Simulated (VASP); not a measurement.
Wanted: the native input for a VASP 6.6.1 run.

| Item | Value |
| --- | --- |
| Task | relaxation of the atoms |
| Functional | PBE |
| Potentials or basis | VASP PAW PBE potentials, release 64 (Ga_d, N) |
| Cutoff | 520 eV |
| k mesh | 8 × 6 × 1 |
| Occupations | fermi-dirac, width 0.02 eV |
| Spin | no spin polarisation |
| Dipole correction | yes |
| Further INCAR settings | ALGO = Normal; EDIFF = 1e-07; IBRION = 2; EDIFFG = -0.01; NSW = 32 |

The structure of GaN lies in POSCAR:

```
GaN
1.0
    3.2162655414      0.0000000000      0.0000000000
    0.0000000000      4.5484863488      0.0000000000
    0.0000000000      0.0000000000     17.6081000000
Ga N
2 2
Direct
    0.0000000000      0.8412114611      0.4770803343
    0.5000000000      0.3412131467      0.5229194796
    0.5000000000      0.6587794610      0.4552157249
    0.0000000000      0.1587959312      0.5447844611
```

The input as run:

INCAR

```
SYSTEM = GaN
PREC = Accurate ; ENCUT = 520
EDIFF = 1E-7 ; ISMEAR = -1
SIGMA = 0.02 ; LREAL = .FALSE.
LASPH = .TRUE. ; NELM = 100
ALGO = Normal ; ISIF = 2
LWAVE = .FALSE. ; LCHARG = .FALSE.
LDIPOL = .TRUE. ; IDIPOL = 3
DIPOL = 0.5 0.5 0.500 ; GGA = PE
IBRION = 2 ; NSW = 32
EDIFFG = -0.01
```

KPOINTS

```
Automatic mesh
0
G
  8 6 1
  0 0 0
```

Potentials or basis: VASP PAW PBE potentials, release 64 (Ga_d, N).

Command:

```bash
$ cat potpaw_PBE.64/Ga_d/POTCAR potpaw_PBE.64/N/POTCAR > POTCAR
$ mpirun -np 1 vasp_std > vasp.out
```

Results of the run:

```yaml
Energy_gained_by_relaxing: 0.0 meV/atom
Ionic_steps: 4
Largest_force_after_relaxing: 0.004 eV/Å
Band_gap_on_the_k_mesh: 2.19 eV (least direct gap 2.48 eV)
```

Wall time 9.2 min on 1 thread of Oxide Virtual Turin-like Processor (shared host), peak memory 0.37 GiB.
